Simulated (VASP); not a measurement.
Here is a VASP 6.6.1 calculation.

The input INCAR:

```
SYSTEM = SnO
PREC = Accurate
ENCUT = 600
EDIFF = 1E-6
ISMEAR = 0
SIGMA = 0.01
LREAL = .FALSE.
LASPH = .TRUE.
NELM = 120
ALGO = Normal
ISIF = 2
LWAVE = .FALSE.
LCHARG = .FALSE.
GGA = CA
NBANDS = 28
GGA_COMPAT = .FALSE.
```

The input KPOINTS:

```
Automatic mesh
0
G
  4 2 3
  0 0 0
```

Contents of POSCAR:

```
SnO
1.0
    3.3550000000      0.0000000000      0.0000000000
    0.0000000000      5.6741000000      0.0000000000
    0.0000000000      0.0000000000      4.2219700000
Sn O
2 2
Direct
    1.0016612519      0.2248000000      0.5114100000
    0.5011400000      0.7638400000      0.0192900000
    0.0017100000      0.8917900000      0.7379200000
    0.4943800000      0.1090100000      0.2463000000
```

Potentials or basis: VASP PAW LDA potentials, release 64 (Sn_d, O).

The run is started by

```bash
$ cat potpaw_LDA.64/Sn_d/POTCAR potpaw_LDA.64/O/POTCAR > POTCAR
$ mpirun -np 1 vasp_std > vasp.out
```

Problem. Predict the pressure.

Solution. -4.6 GPa.

Problem. Predict the largest force.

Solution. 0.872 eV/Å.

Problem. Predict the band gap on the k mesh.

Solution. 1.61 eV (least direct gap 2.39 eV).

Forces on the atoms (eV/Å):
```
Sn  -0.150 -0.052  0.150
Sn  -0.012  0.801 -0.345
O   -0.042 -0.144  0.437
O    0.204 -0.605 -0.242
```

Caveat: the k points lie up to 0.55 Å⁻¹ apart; spin-orbit coupling is left out, which moves the levels of the heavy elements. A k mesh can miss the band edges.

Cost: the LDA single point behind this (4 atoms in its input) took 30 s of wall time on one MPI rank of Intel Xeon 8481C. The host was shared with other jobs, which can slow a run.
